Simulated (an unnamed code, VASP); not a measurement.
One calculation of CdRuC4N4, two programs

```xyz
10
Lattice="5.9536 0.0000 0.0000 0.0000 5.9536 0.0000 0.0000 0.0000 5.9536" Properties=species:S:1:pos:R:3 pbc="T T T"
Cd    0.0000    0.0000    0.0000
Ru    2.9768    2.9768    2.9768
C     1.1553    1.1553    1.1553
C     1.1553    4.7984    4.7984
C     4.7984    1.1553    4.7984
C     4.7984    4.7984    1.1553
N     1.8308    1.8308    1.8308
N     1.8308    4.1229    4.1229
N     4.1229    1.8308    4.1229
N     4.1229    4.1229    1.8308
```

Alike in both runs: task single point; functional PBE; k mesh 4 × 4 × 4; occupations gaussian, width 0.1 eV; collinear spin.

```csv
,VASP,unnamed code
version,VASP 6.6.1,unnamed code
potentials or method,"VASP PAW PBE potentials, release 64 (Cd, Ru_pv, C, N)","scalar-relativistic, plane waves, PAW"
plane-wave cutoff (eV),520,420
valence electrons in the cell,62,72
```

```csv
,VASP,unnamed code,unnamed code less VASP
gap on the k mesh at the Fermi level (eV),none,none,-
pressure (GPa),6.9,6.3,-0.53
rms of the force components (eV/Å),0.814,0.869,+0.0543
net moment per atom (μB),0.20,0.20,0.000
size of the moment on the site where the two differ most (μB),1.33,0.98,-0.358
```

Site moments also hang on the region over which each program counts them. Atom by atom the forces differ by 0.158 eV/Å (rms over components). A gap of «none» marks a metal or a gap that the smearing closes. The functional is the same, so the differences come from potentials, cutoffs and numerics. VASP's potentials hold 62 valence electrons a cell and the unnamed code's 72, so a difference there can come from the potentials and not from the codes.

Noted on VASP's run: the standard files for N, O and F lose accuracy on very short bonds.

How long it took:

|  | VASP | unnamed code |
| --- | --- | --- |
| wall time | not given | 21 s |
| run on | 1 core | 1 thread |
| processor | Intel Xeon 8259CL | Intel Xeon Platinum 8375C (Ice Lake) |
| launch command | `mpirun -np 1 vasp_std > vasp.out` | `dft run input.yaml --threads 1 --pin off --max-ram 2560MiB --backend cpu --events-out ev --progress --plain --runs-dir out` |

Each time is that of a single run on a host shared with other jobs, which can slow it. A run may also have computed things that aren't shown. The unnamed code was a development build.
